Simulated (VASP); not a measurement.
A run of VASP 6.6.1:

INCAR

```
PREC     = Accurate       # precision mode
ENCUT    = 520            # plane-wave cutoff, eV
EDIFF    = 1E-6           # SCF threshold, eV
ISMEAR   = -1             # smearing method
SIGMA    = 0.05           # smearing width, eV
LREAL    = False          # projectors in reciprocal space
LASPH    = True           # aspherical terms in the spheres
NELM     = 100            # most SCF steps
ALGO     = Normal         # electronic algorithm
ISIF     = 2              # what is computed and relaxed
LWAVE    = False          # write WAVECAR
LCHARG   = False          # write CHGCAR
GGA      = PS             # functional
NBANDS   = 10             # bands
```

Contents of KPOINTS:

```
regular mesh
0
Gamma
  10 10 10
```

File POSCAR:

```
Rb
1.0
    3.9656925273      0.0000000000      0.0000000000
    0.0000000000      3.9656925273      0.0000000000
    0.0000000000      0.0000000000      3.9656925273
Rb
1
Direct
    0.0000000000      0.0000000000      0.0000000000
```

Potentials or basis: VASP PAW PBE potentials, release 64 (Rb_sv).

Launch:

```console
$ cat potpaw_PBE.64/Rb_sv/POTCAR > POTCAR
$ mpirun -np 1 vasp_std > vasp.out
```

Hardware: 1 thread of Intel(R) Xeon(R) 6975P-C (Granite Rapids), with other jobs on the host.

**Question.** How long does it take, and how much memory?

**Answer.** It took 10 s on 1 thread of Intel(R) Xeon(R) 6975P-C (Granite Rapids) (shared host), peak memory 0.17 GiB. Counts: scf iterations 10, k points 56.
